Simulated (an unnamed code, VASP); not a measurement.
AsI in VASP and in the unnamed code

Contents of INCAR:

```
PREC = Accurate ; ENCUT = 600
EDIFF = 1E-7 ; ISMEAR = 0
SIGMA = 0.1 ; LREAL = F
LASPH = T ; NELM = 60
ALGO = Normal ; ISIF = 3
LWAVE = F ; LCHARG = F
GGA = PE ; IBRION = 2
NSW = 90 ; EDIFFG = -0.04
```

KPOINTS

```
Automatic mesh
0
Gamma
  4 4 4
```

Contents of POSCAR:

```
AsI
1.0
    4.0207155251      0.0000000000      0.0000000000
    0.0000000000      4.0207155251      0.0000000000
    0.0000000000      0.0000000000      4.0207155251
As I
1 1
Direct
    0.0000000000      0.0000000000      0.0000000000
    0.5000000000      0.5000000000      0.5000000000
```

Input for the unnamed code:

```yaml
crystal:
  lattice:
    - [4.0207155251, 0.0, 0.0]
    - [0.0, 4.0207155251, 0.0]
    - [0.0, 0.0, 4.0207155251]
  atoms:
    - { symbol: As, position: [0.0, 0.0, 0.0] }
    - { symbol: I, position: [0.5, 0.5, 0.5] }
basis:
  ecutwfc: 420
kpoints:
  mp_grid: { grid: [4, 4, 4] }
hamiltonian:
  xc: pbe
scf:
  occupations: { method: gaussian, width: 0.1 }
  lower_state_search: "off"
output:
  forces: true
  stress: true
  eigenvalues: true
relax:
  adjacent_minimum: "off"
  f_tol: 0.04
  max_steps: 70
  cell: { stress_tol: 0.4 }
```

Alike in both runs: task relaxation of cell and atoms; functional PBE; k mesh 4 × 4 × 4; occupations gaussian, width 0.1 eV; no spin polarisation.

|  | VASP | unnamed code |
| --- | --- | --- |
| version | VASP 6.6.1 | unnamed code |
| potentials or method | VASP PAW PBE potentials, release 64 (As, I), cutoff 600 eV | scalar-relativistic, plane waves, PAW |
| valence electrons in the cell | 12 | 32 |

```tsv
	VASP	unnamed code	unnamed code less VASP
gap on the k mesh at the Fermi level, each at its own relaxed structure (eV)	none	none	-
relaxed volume (Å³/atom)	25.75	25.91	+0.154
relaxed cell length with the largest relative difference (Å)	3.721	3.728	+0.0074
```

A gap of «none» marks a metal or a gap that the smearing closes. VASP's potentials hold 12 valence electrons a cell and the unnamed code's 32, so a difference there can come from the potentials and not from the codes.

The k mesh is coarse, so the values compare programs but aren't converged. Spin-orbit coupling is off throughout. Noted on VASP's run: the volume moved by over 15 %.

Run times:

- unnamed code: 6 s of wall time on 1 thread of an Arm Neoverse V1, started by `dft run input.yaml --threads 1 --pin off --max-ram 2560MiB --backend cpu --events-out ev --progress --plain --runs-dir out`.

Each run was timed once on a host shared with other jobs, which can slow it. The unnamed code's time covers its whole relaxation, of 5 steps. The unnamed code was a development build. These times show the scale of the cost.
